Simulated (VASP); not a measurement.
GaP, 4 atoms in the cell. The cell holds a slab with vacuum, 4 atoms: a = 3.881 Å, b = 3.881 Å, c = 18.294 Å, α = 90.00°, β = 90.00°, γ = 120.00°.  This cell differs from its parent crystal: layers slid over each other.

* Program: VASP 6.6.1
* Task: single point
* Functional: PBE
* Dispersion: D3(BJ)
* Potentials or basis: VASP PAW PBE potentials, release 64 (Ga_d, P)
* Cutoff: 400 eV
* k mesh: 9 × 9 × 1
* Occupations: gaussian, width 0.05 eV
* Spin: no spin polarisation
* Dipole correction: yes
* Further INCAR settings: ALGO = Normal; EDIFF = 1e-06; NBANDS = 26; NELMDL = -8

Potentials or basis: VASP PAW PBE potentials, release 64 (Ga_d, P).

Run with:

```sh
$ cat potpaw_PBE.64/Ga_d/POTCAR potpaw_PBE.64/P/POTCAR > POTCAR
$ mpirun -np 1 vasp_std > vasp.out
```

Hardware: 1 thread of AMD EPYC 7R43 64-Core Processor (Zen 3) (shared host).

How long does it take, and how much memory?

It took 95 s on 1 thread of AMD EPYC 7R43 64-Core Processor (Zen 3), on a shared host, peak memory 0.27 GiB. Counts: scf iterations 24, k points 12.
